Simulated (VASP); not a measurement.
Set up this calculation in VASP 6.6.1, as the native input.

```yaml
Task: single point
Functional: PBE
Potentials_or_basis: VASP PAW PBE potentials, release 64 (Sr_sv, V_sv, O)
Cutoff: 600 eV
k_mesh: 10 × 10 × 10
Occupations: gaussian, width 0.1 eV
Spin: no spin polarisation
Dipole_correction: no
Further_INCAR_settings: ALGO = Normal; EDIFF = 1e-06; NBANDS = 28
```

The structure of SrVO3 lies in POSCAR:

```
SrVO3
1.0
    3.8585529878      0.0000000000      0.0000000000
    0.0000000000      3.8585529878      0.0000000000
    0.0000000000      0.0000000000      3.8585529878
Sr V O
1 1 3
Direct
    0.0000000000      0.0000000000      0.0000000000
    0.5000000000      0.5000000000      0.5000000000
    0.5000000000      0.5000000000      0.0000000000
    0.0000000000      0.5000000000      0.5000000000
    0.5000000000      0.0000000000      0.5000000000
```

These files were run (other wordings do the same):

INCAR

```
SYSTEM = SrVO3
PREC = Accurate
ENCUT = 600
EDIFF = 1E-6
ISMEAR = 0
SIGMA = 0.1
LREAL = .FALSE.
LASPH = .TRUE.
NELM = 120
ALGO = Normal
ISIF = 2
LWAVE = .FALSE.
LCHARG = .FALSE.
GGA = PE
NBANDS = 28
GGA_COMPAT = .FALSE.
```

KPOINTS

```
regular mesh
0
G
  10 10 10
  0 0 0
```

Potentials or basis: VASP PAW PBE potentials, release 64 (Sr_sv, V_sv, O).

The run is started by

```sh
$ cat potpaw_PBE.64/Sr_sv/POTCAR potpaw_PBE.64/V_sv/POTCAR potpaw_PBE.64/O/POTCAR > POTCAR
$ mpirun -np 1 vasp_std > vasp.out
```

It gave:

```
Pressure               : 0.6 GPa
Band gap on the k mesh : zero (an odd number of electrons rules out a gap without spin polarisation)
```

Caveat: an odd number of electrons without spin polarisation forces a metal; a magnetic or distorted state may lie lower; the run has no spin polarisation; semilocal functionals often make such compounds metallic where correlation or magnetic order opens a gap, which also shifts bond lengths.

Run time: 88 s on 1 thread of Intel Xeon 8481C, with other jobs on the host, peak memory 0.25 GiB.
